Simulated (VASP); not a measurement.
A run of VASP 6.6.1 is set up as follows.

Contents of INCAR:

```
ALGO     = Normal         # electronic algorithm
EDIFF    = 1E-6           # SCF threshold, eV
ENCUT    = 520            # plane-wave cutoff, eV
GGA      = PS             # functional
ISIF     = 2              # what is computed and relaxed
ISMEAR   = -1             # smearing method
LASPH    = True           # aspherical terms in the spheres
LCHARG   = True           # write CHGCAR
LELF     = True           # ELF
LREAL    = False          # projectors in reciprocal space
LVHAR    = True         
LWAVE    = False          # write WAVECAR
NBANDS   = 18             # bands
NELM     = 60             # most SCF steps
PREC     = Accurate       # precision mode
SIGMA    = 0.05           # smearing width, eV
```

The input KPOINTS:

```
k-points
0
Gamma
  15 15 15
```

The input POSCAR:

```
Si2W
1.0
   -1.4213457518      1.4213457518      3.5711477714
    1.4213457518     -1.4213457518      3.5711477714
    1.4213457518      1.4213457518     -3.5711477714
W Si
1 2
Direct
    0.0000000000      0.0000000000      0.0000000000
    0.3303156725      0.3303156725      0.0000000000
   -0.3303156725     -0.3303156725      0.0000000000
```

Potentials or basis: VASP PAW PBE potentials, release 64 (W_sv, Si).

The run is started by

```console
$ cat potpaw_PBE.64/W_sv/POTCAR potpaw_PBE.64/Si/POTCAR > POTCAR
$ mpirun -np 1 vasp_std > vasp.out
```

(1) Predict the band gap on the k mesh.

(2) Predict the pressure.

(3) Estimate the largest force.

Answers

(1) zero (bands 11 and 12 overlap by 2.06 eV).

(2) 153.4 GPa.

(3) 0.017 eV/Å.

Caveat: the cell stands under pressure; the PAW data sets were made with another functional, which shifts forces and pressure a little; spin-orbit coupling is left out, which moves the levels of the heavy elements.

The PBEsol single point behind this (3 atoms in its input) needed 96 s of wall time on one MPI rank of AMD EPYC 9R45 (Zen 5). The host was shared with other jobs.
